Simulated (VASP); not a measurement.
Set up this calculation in VASP 6.6.1, as the native input.

```
Task                   : single point
Functional             : PBE
Potentials or basis    : VASP PAW PBE potentials, release 64 (Mn_pv)
Cutoff                 : 520 eV
k mesh                 : 15 × 15 × 8
Occupations            : fermi-dirac, width 0.05 eV
Spin                   : no spin polarisation
Dipole correction      : no
Further INCAR settings : ALGO = Normal; EDIFF = 1e-06; NBANDS = 20
```

The structure of Mn lies in POSCAR:

```
Mn
1.0
    2.4836457705      0.0000000000      0.0000000000
   -1.2418228852      2.1509003313      0.0000000000
    0.0000000000      0.0000000000      4.0261950000
Mn
2
Direct
    0.6666666667      0.3333333333      0.7500000000
    0.3333333333      0.6666666667      0.2500000000
```

These files were run (other wordings do the same):

INCAR

```
SYSTEM = Mn
ALGO = Normal ; EDIFF = 1E-6
ENCUT = 520 ; GGA = PE
ISIF = 2 ; ISMEAR = -1
LASPH = .TRUE. ; LCHARG = .TRUE.
LELF = .TRUE. ; LREAL = .FALSE.
LVHAR = .TRUE. ; LWAVE = .FALSE.
NBANDS = 20 ; NELM = 100
PREC = Accurate ; SIGMA = 0.05
```

KPOINTS

```
k-points
0
G
  15 15 8
  0 0 0
```

Potentials or basis: VASP PAW PBE potentials, release 64 (Mn_pv).

The run is started by

```sh
$ cat potpaw_PBE.64/Mn_pv/POTCAR > POTCAR
$ mpirun -np 1 vasp_std > vasp.out
```

Results of the run:

| Property | Result |
| --- | --- |
| Pressure | -1.3 GPa |
| Band gap on the k mesh | zero (band 13 reaches 11.23 eV, above the bottom of band 14 at 9.33 eV) |

Caveat: the run has no spin polarisation.

It took 42 s on 1 thread of Intel(R) Xeon(R) Platinum 8375C CPU @ 2.90GHz (Ice Lake), with other jobs on the host, peak memory 0.16 GiB.
